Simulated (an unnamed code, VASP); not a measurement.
## Ru: VASP beside the unnamed code

File POSCAR:

```
Ru
1.0
    2.7237197275      0.0000000000      0.0000000000
   -1.3618598638      2.3588104769      0.0000000000
    0.0000000000      0.0000000000      4.3102577801
Ru
2
Direct
    0.6666666667      0.3333333333      0.7500000000
    0.3333333333      0.6666666667      0.2500000000
```

File INCAR.step1:

```
SYSTEM = Ru
ALGO = Normal
EDIFF = 1E-5
ENCUT = 520
GGA = PE
ISIF = 2
ISMEAR = -1
LASPH = .True.
LREAL = .False.
LWAVE = .True.
NBANDS = 21
NELM = 80
PREC = Accurate
SIGMA = 0.05
```

INCAR.step2

```
SYSTEM = Ru
AEXX = 0.25
ALGO = Normal
EDIFF = 1E-6
ENCUT = 520
ISIF = 2
ISMEAR = -1
ISTART = 1
LASPH = .True.
LCHARG = .True.
LELF = .True.
LHFCALC = .True.
LMIXTAU = .True.
LREAL = .False.
LVHAR = .True.
LWAVE = .False.
METAGGA = R2SCAN
NBANDS = 21
NELM = 80
PREC = Accurate
PRECFOCK = Normal
SIGMA = 0.05
```

The input KPOINTS:

```
k-points
0
Gamma
  6 6 3
  0 0 0
```

Contents of input.yaml:

```yaml
crystal:
  lattice:
    - [2.7237197275, 0.0, 0.0]
    - [-1.3618598638, 2.3588104769, 0.0]
    - [0.0, 0.0, 4.3102577801]
  atoms:
    - { symbol: Ru, position: [0.6666666667, 0.3333333333, 0.75] }
    - { symbol: Ru, position: [0.3333333333, 0.6666666667, 0.25] }
hamiltonian:
  xc: r2scan0
  pseudopotentials: { kind: paw }
kpoints:
  mp_grid: { grid: [6, 6, 3] }
scf:
  occupations: { method: fermi_dirac, width: 0.05 }
output:
  forces: true
  stress: true
  eigenvalues: true
```

Alike in both runs: task single point; functional r2SCAN0; k mesh 6 × 6 × 3; occupations fermi-dirac, width 0.05 eV; no spin polarisation.

|  | VASP | unnamed code |
| --- | --- | --- |
| version | VASP 6.6.1 | unnamed code |
| potentials or method | VASP PAW PBE potentials, release 64 (Ru_pv) | unnamed-code PAW |
| plane-wave cutoff (eV) | 520 | 500 |
| valence electrons in the cell | 28 | 32 |

|  | VASP | unnamed code | unnamed code less VASP |
| --- | --- | --- | --- |
| gap on the k mesh at the Fermi level (eV) | none | none | - |
| pressure (GPa) | -17.9 | -18.8 | -0.85 |
| traceless stress, the component that is largest in VASP (GPa) | -6.41 | -5.33 | +1.081 |

VASP's potentials were made for PBE, not for r2SCAN0. A gap of «none» marks a metal or a gap that the smearing closes. With one functional, cell and mesh, what is left measures potentials, basis and numerics. VASP's potentials hold 28 valence electrons a cell and the unnamed code's 32, so a difference there can come from the potentials and not from the codes.

The k mesh is coarse, so the values compare programs but aren't converged.

Cost of the runs:

|  | VASP | unnamed code |
| --- | --- | --- |
| wall time | not given | 21 s |
| run on | 1 core | 2 threads |
| processor | virtual AMD Turin | Arm Neoverse V1 |
| launch command | `mpirun -np 1 vasp_std > vasp.out` | `dft run input.yaml --threads 2 --pin off --max-ram 5632MiB --backend cpu --events-out ev --progress --plain --runs-dir out` |

Each run was timed once on a shared host, so it is rough. A time includes anything else that the run computed. The unnamed code was a development build. These times show the scale of the cost.
